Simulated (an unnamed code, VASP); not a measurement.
## CaO in VASP and in the unnamed code

```xyz
6
Lattice="3.4154 0.0000 0.0000 -1.7077 2.9578 0.0000 0.0000 0.0000 8.3660" Properties=species:S:1:pos:R:3 pbc="T T T"
Ca    0.0000    0.0000    0.0000
Ca    0.0000    1.9719    2.7887
Ca    1.7077    0.9859    5.5773
O     1.7077    0.9859    1.3943
O     0.0000    0.0000    4.1830
O     0.0000    1.9719    6.9716
```

Alike in both runs: functional PBE; k mesh 9 × 9 × 4; occupations gaussian, width 0.02 eV; no spin polarisation.

The unnamed code relaxed the structure, and its values are those at the end. VASP's run is a single point on that final structure, the one shown.

```csv
,VASP,unnamed code
version,VASP 6.6.1,unnamed code
potentials or method,"VASP PAW PBE potentials, release 64 (Ca_sv, O)","scalar-relativistic, plane waves, PAW"
plane-wave cutoff (eV),520,420
valence electrons in the cell,48,48
```

```csv
,VASP,unnamed code,unnamed code less VASP
gap on the k mesh at the Fermi level (eV),3.70,3.72,+0.018
least direct gap on the mesh (eV),4.09,4.11,+0.017
pressure (GPa),0.6,0.0,-0.55
```

The functional is the same, so the differences come from potentials, cutoffs and numerics.

How long it took:

|  | VASP | unnamed code |
| --- | --- | --- |
| wall time | not given | 23 s |
| run on | 1 core | 1 thread |
| processor | Intel Xeon 6975P-C (Granite Rapids) | Arm Neoverse V1 |
| launch command | `mpirun -np 1 vasp_std > vasp.out` | `dft run input.yaml --threads 1 --pin off --max-ram 2560MiB --backend cpu --events-out ev --progress --plain --runs-dir out` |

Each time is that of a single run on a host shared with other jobs, which can slow it. The unnamed code's time covers its whole relaxation, of 4 steps. The unnamed code was a development build.
